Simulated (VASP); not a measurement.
# P in VASP: single point with PBEsol+D3(BJ)

Aim: the single point of P with PBEsol+D3(BJ).

Program: VASP 6.6.1. These are calculated values, not measurements. Logs are shortened: lines on timing, memory, paths and dates and some standing lists are left out, and cuts for length are marked.

## 1. The cell of the first run

The cell holds a sheet with vacuum, 4 atoms: a = 3.285 Å, b = 4.293 Å, c = 28.000 Å, α = 90.00°, β = 90.00°, γ = 90.00°.

## 2. Single point, PBEsol+D3(BJ)

INCAR

```
SYSTEM = P
  ALGO = Normal
  DIPOL = 0.5 0.5 0.287
  EDIFF = 1E-6
  ENCUT = 400
  GGA = PS
  GGA_COMPAT = .False.
  IDIPOL = 3
  ISIF = 2
  ISMEAR = 0
  IVDW = 12
  LASPH = .True.
  LCHARG = .True.
  LDIPOL = .True.
  LELF = .True.
  LREAL = .False.
  LVACPOTAV = .True.
  LVHAR = .True.
  LWAVE = .False.
  NBANDS = 18
  NELM = 120
  NELMDL = -8
  PREC = Accurate
  SIGMA = 0.03
```

KPOINTS

```
k-points
0
Gamma
  10 8 1
  0 0 0
```

POSCAR

```
P
1.0
    3.2848938910      0.0000000000      0.0000000000
    0.0000000000      4.2930053305      0.0000000000
    0.0000000000      0.0000000000     27.9999999997
P
4
Direct
    0.0000000000      0.0774059212      0.2494718433
    0.5000000000      0.4225940788      0.2494718433
    0.5000000000      0.5774059212      0.3255281567
    0.0000000000      0.9225940788      0.3255281567
```

Potentials or basis: VASP PAW PBE potentials, release 64 (P).

Command:

```
$ cat potpaw_PBE.64/P/POTCAR > POTCAR
$ mpirun -np 1 vasp_std > vasp.out
```

OUTCAR:

```text
SYSTEM = P
   EDIFF = 1E-6
   ENCUT = 400
   GGA = PS
   ISIF = 2
   ISMEAR = 0
   IVDW = 12
   LASPH = .True.
   LREAL = .False.
   NELM = 120
   NELMDL = -8
   PREC = Accurate
 IVDW          = 12

 ion  position               nearest neighbor table
   1  0.000  0.077  0.249-   2 2.21   2 2.21   4 2.23
   2  0.500  0.423  0.249-   1 2.21   1 2.21   3 2.23
   3  0.500  0.577  0.326-   4 2.21   4 2.21   2 2.23
   4  0.000  0.923  0.326-   3 2.21   3 2.21   1 2.23

  LATTYP: Found a simple orthorhombic cell.
 ALAT       =     3.2848938910
 B/A-ratio  =     1.3068931518
 C/A-ratio  =     8.5238674151

  Lattice vectors:

 A1 = (   3.2848938910,   0.0000000000,   0.0000000000)
 A2 = (   0.0000000000,   4.2930053305,   0.0000000000)
 A3 = (   0.0000000000,   0.0000000000,  27.9999999997)

Analysis of symmetry for initial positions (statically):
=====================================================================
 Subroutine PRICEL returns:
 Original cell was already a primitive cell.

 Routine SETGRP: Setting up the symmetry group for a
 simple orthorhombic supercell.

 Subroutine GETGRP returns: Found  8 space group operations
 (whereof  2 operations were pure point group operations)
 out of a pool of  8 trial point group operations.

The static configuration has the point symmetry C_1h.
 The point group associated with its full space group is D_2h.

Analysis of symmetry for dynamics (positions and initial velocities):
=====================================================================
 Subroutine PRICEL returns:
 Original cell was already a primitive cell.

 Routine SETGRP: Setting up the symmetry group for a
 simple orthorhombic supercell.

 Subroutine GETGRP returns: Found  8 space group operations
 (whereof  2 operations were pure point group operations)
 out of a pool of  8 trial point group operations.

The dynamic configuration has the point symmetry C_1h.
 The point group associated with its full space group is D_2h.

 Subroutine INISYM returns: Found  8 space group operations
 (whereof  2 operations are pure point group operations),
 and found     1 'primitive' translations

----------------------------------------------------------------------------------------

                                     Primitive cell

  volume of cell :     394.8579

  direct lattice vectors                    reciprocal lattice vectors
     3.284893891  0.000000000  0.000000000     0.304423836  0.000000000  0.000000000
     0.000000000  4.293005330  0.000000000     0.000000000  0.232937051  0.000000000
     0.000000000  0.000000000 28.000000000     0.000000000  0.000000000  0.035714286

  length of vectors
     3.284893891  4.293005330 28.000000000     0.304423836  0.232937051  0.035714286

  position of ions in fractional coordinates (direct lattice)
     0.000000000  0.077405921  0.249471843
     0.500000000  0.422594079  0.249471843
     0.500000000  0.577405921  0.325528157
     0.000000000  0.922594079  0.325528157

  ion indices of the primitive-cell ions
   primitive index   ion index
                 1           1
                 2           2
                 3           3
                 4           4

----------------------------------------------------------------------------------------

 KPOINTS: k-points

Automatic generation of k-mesh.
 Grid dimensions read from file:
 generate k-points for:   10    8    1

 Generating k-lattice:

  Cartesian coordinates                     Fractional coordinates (reciprocal lattice)
     0.030442384  0.000000000  0.000000000     0.100000000  0.000000000  0.000000000
     0.000000000  0.029117131  0.000000000     0.000000000  0.125000000  0.000000000
     0.000000000  0.000000000  0.035714286     0.000000000  0.000000000  1.000000000

  Length of vectors
     0.030442384  0.029117131  0.035714286

  Shift w.r.t. Gamma in fractional coordinates (k-lattice)
     0.000000000  0.000000000  0.000000000

 Subroutine IBZKPT returns following result:
 ===========================================

 Found     30 irreducible k-points:

 Following reciprocal coordinates:
            Coordinates               Weight
  0.000000  0.000000  0.000000      1.000000
  0.100000  0.000000  0.000000      2.000000
  0.200000  0.000000  0.000000      2.000000
  0.300000  0.000000  0.000000      2.000000
  0.400000  0.000000  0.000000      2.000000
  0.500000  0.000000  0.000000      1.000000
[... 16 lines left out ...]
  0.400000  0.375000  0.000000      4.000000
  0.500000  0.375000  0.000000      2.000000
 [... further k-points ...]
   k-points           NKPTS =     30   k-points in BZ     NKDIM =     30   number of bands    NBANDS=     18
   number of dos      NEDOS =    301   number of ions     NIONS =      4
   total plane-waves  NPLWV = 129024
   dimension x,y,z NGX =    24 NGY =   28 NGZ =  192
   dimension x,y,z NGXF=    48 NGYF=   56 NGZF=  384
   ions per type =               4
   NGX,Y,Z   is equivalent  to a cutoff of  12.15, 10.84, 11.40 a.u.
   NGXF,Y,Z  is equivalent  to a cutoff of  24.29, 21.69, 22.80 a.u.
 SYSTEM =  P
   PREC   = accura    normal or accurate (medium, high low for compatibility)
   ISTART =      0    job   : 0-new  1-cont  2-samecut
   ICHARG =      2    charge: 1-file 2-atom 10-const
   ISPIN  =      1    spin polarized calculation?
   LNONCOLLINEAR =      F non collinear calculations
   LSORBIT =      F    spin-orbit coupling
   LASPH  =      T    aspherical Exc in radial PAW
   ENCUT  =  400.0 eV  29.40 Ry    5.42 a.u.   5.36  7.00 45.66*2*pi/ulx,y,z
   NELM   =    120;   NELMIN=  2; NELMDL= -8     # of ELM steps
   EDIFF  = 0.1E-05   stopping-criterion for ELM
   LREAL  =      F    real-space projection
   EDIFFG = 0.1E-04   stopping-criterion for IOM
   NSW    =      0    number of steps for IOM
   IBRION =     -1    ionic relax: 0-MD 1-quasi-New 2-CG
   NFREE  =      0    steps in history (QN), initial steepest desc. (CG)
   ISIF   =      2    stress and relaxation
   ISYM   =      2    0-nonsym 1-usesym 2-fastsym
   POTIM  = 0.5000    time-step for ionic-motion
   TEBEG  =    0.0;   TEEND  =   0.0 temperature during run
   PSTRESS=    0.0 pullay stress
   NELECT =      20.0000    total number of electrons
   NUPDOWN=      -1.0000    fix difference up-down
   EMIN   =  10.00;   EMAX   =-10.00  energy-range for DOS
   EFERMI =   0.00;   METHOD = LEGACY
   ISMEAR =     0;   SIGMA  =   0.03  broadening in eV -4-tet -1-fermi 0-gaus
   EFERMI_NEDOS =   21; number of points for ismear=-14 and -15
   IALGO  =     38    algorithm
   IMIX   =      4    mixing-type and parameters
     AMIX     =   0.40;   BMIX     =  1.00
     AMIX_MAG =   1.60;   BMIX_MAG =  1.00
  volume/ion in A,a.u.               =      98.71       666.16
  Fermi-wavevector in a.u.,A,eV,Ry     =   0.605719  1.144643  4.991917  0.366896
  Thomas-Fermi vector in A             =   1.659547
   LORBIT       =      0    0 simple, 1 ext, 2 COOP (PROOUT), +10 PAW based schemes
   GGA     = PS    functional components
   LHFCALC =     F    Hartree Fock is set to
   AEXX    =    0.0000 exact exchange contribution
   IVDW    =    12    specifies the selected vdW correction
   LEPSILON=     F    determine dielectric tensor
   LRPA    =     F    only Hartree local field effects (RPA)
 non-spin polarized calculation
 Gauss-broadening in eV      SIGMA  =   0.03
  energy-cutoff  :      400.00
  volume of cell :      394.86
 maximum number of plane-waves:      7234
 NGX is ok and might be reduce to    24

 dipolmoment           0.000000      0.000000     -0.000063 electrons x Angstroem

 number of electron      19.9999995 magnetization

 dipolmoment           0.000000      0.000000      0.000003 electrons x Angstroem

 Free energy of the ion-electron system (eV)
  ---------------------------------------------------
  ext. energy  EPLUGINS =         0.00000000
  ---------------------------------------------------
  free energy    TOTEN  =       -22.83083443 eV

  energy without entropy =      -22.83083443  energy(sigma->0) =      -22.83083443

 E-fermi :  -2.5501     XC(G=0):  -2.2793

 val. band max:       -2.7012240359   @ k =   0.0000   0.0000   0.0000
 cond. band min:      -2.1665227880   @ k =   0.0000   0.0000   0.0000
 fundamental gap:      0.5347012479
 Fermi energy:        -2.5500585382

 k-point     1 :       0.0000    0.0000    0.0000
  band No.  band energies     occupation
      1     -18.1327      2.00000
      2     -15.3683      2.00000
      3     -11.6165      2.00000
      4      -8.6903      2.00000
      5      -7.6844      2.00000
      6      -7.0814      2.00000
[... 10 lines left out ...]
     17       2.1748      0.00000
     18       2.4442      0.00000

 k-point     2 :       0.1000    0.0000    0.0000
  band No.  band energies     occupation
      1     -18.0112      2.00000
      2     -15.2426      2.00000
      3     -11.7092      2.00000
      4      -8.5919      2.00000
      5      -7.5738      2.00000
      6      -7.2524      2.00000
[... 10 lines left out ...]
     17       2.3153      0.00000
     18       2.5641      0.00000

 k-point     3 :       0.2000    0.0000    0.0000
  band No.  band energies     occupation
      1     -17.6486      2.00000
      2     -14.8666      2.00000
      3     -12.1084      2.00000
      4      -8.3085      2.00000
      5      -8.1214      2.00000
      6      -7.8002      2.00000
[... 10 lines left out ...]
     17       2.2368      0.00000
     18       2.6909      0.00000

 k-point     4 :       0.3000    0.0000    0.0000
  band No.  band energies     occupation
      1     -17.0518      2.00000
      2     -14.2436      2.00000
      3     -12.9623      2.00000
      4      -9.5439      2.00000
      5      -8.0806      2.00000
      6      -7.8897      2.00000
[... 375 lines left out ...]
      4     -10.7554      2.00000
      5      -9.0555      2.00000
      6      -8.3168      2.00000
[... 10 lines left out ...]
     17       3.8070      0.00000
     18       4.1514      0.00000

 k-point    23 :       0.4000    0.3750    0.0000
  band No.  band energies     occupation
      1     -15.5500      2.00000
      2     -14.6727      2.00000
      3     -12.6191      2.00000
      4     -11.6320      2.00000
      5      -8.9144      2.00000
      6      -8.1314      2.00000
[... 10 lines left out ...]
     17       3.7561      0.00000
     18       4.2900      0.00000

 k-point    24 :       0.5000    0.3750    0.0000
  band No.  band energies     occupation
      1     -14.8031      2.00000
      2     -14.8031      2.00000
      3     -12.5346      2.00000
      4     -12.5346      2.00000
      5      -8.1744      2.00000
      6      -8.1744      2.00000
[... 10 lines left out ...]
     17       3.3942      0.00000
     18       3.3942      0.00000

 [... further k-points ...]

------------------------ aborting loop because EDIFF is reached ----------------------------------------

 Edisp (eV)   -0.71805

 E8    (eV) :    -0.4457

  FORCE on cell =-STRESS in cart. coord.  units (eV):
  Direction    XX          YY          ZZ          XY          YZ          ZX
  --------------------------------------------------------------------------------------
  -------------------------------------------------------------------------------------
  Total      -0.02262    -0.03241    -0.08902    -0.00000    -0.00000     0.00000
  in kB      -0.09177    -0.13149    -0.36120    -0.00000    -0.00000     0.00000
  external pressure =       -0.19 kB  Pullay stress =        0.00 kB

 VOLUME and BASIS-vectors are now :
 -----------------------------------------------------------------------------
  energy-cutoff  :      400.00
  volume of cell :      394.86
      direct lattice vectors                 reciprocal lattice vectors
     3.284893891  0.000000000  0.000000000     0.304423836  0.000000000  0.000000000
     0.000000000  4.293005330  0.000000000     0.000000000  0.232937051  0.000000000
     0.000000000  0.000000000 28.000000000     0.000000000  0.000000000  0.035714286

 POSITION                                       TOTAL-FORCE (eV/Angst)
 -----------------------------------------------------------------------------------
      0.00000      0.33230      6.98521        -0.000000      0.015577      0.018636
      1.64245      1.81420      6.98521         0.000000     -0.015577      0.018636
      1.64245      2.47881      9.11479        -0.000000      0.015577     -0.018636
      0.00000      3.96070      9.11479         0.000000     -0.015577     -0.018636
 -----------------------------------------------------------------------------------
    total drift:                               -0.000000     -0.000000      0.000038

  FREE ENERGIE OF THE ION-ELECTRON SYSTEM (eV)
  ---------------------------------------------------
  free  energy   TOTEN  =       -23.5488874525 eV

  energy  without entropy=      -23.5488874525  energy(sigma->0) =      -23.54888745

 vacuum level on the upper side and lower side of the slab         2.100         2.100
```

It took 6.3 min on 1 thread of Intel Xeon (Emerald Rapids), shared host; peak memory 0.4 GiB.

What came out:

| Property | Result |
| --- | --- |
| Free energy | -23.5489 eV |
| Largest force | 0.024 eV/Å |
| Band gap on the k mesh | 0.53 eV |
| Dispersion energy per atom | -0.180 eV |

Forces on the atoms (eV/Å):
```
P    0.000  0.016  0.019
P    0.000 -0.016  0.019
P    0.000  0.016 -0.019
P    0.000 -0.016 -0.019
```

Caveat: the PAW data sets were made with another functional, which shifts forces and pressure a little.
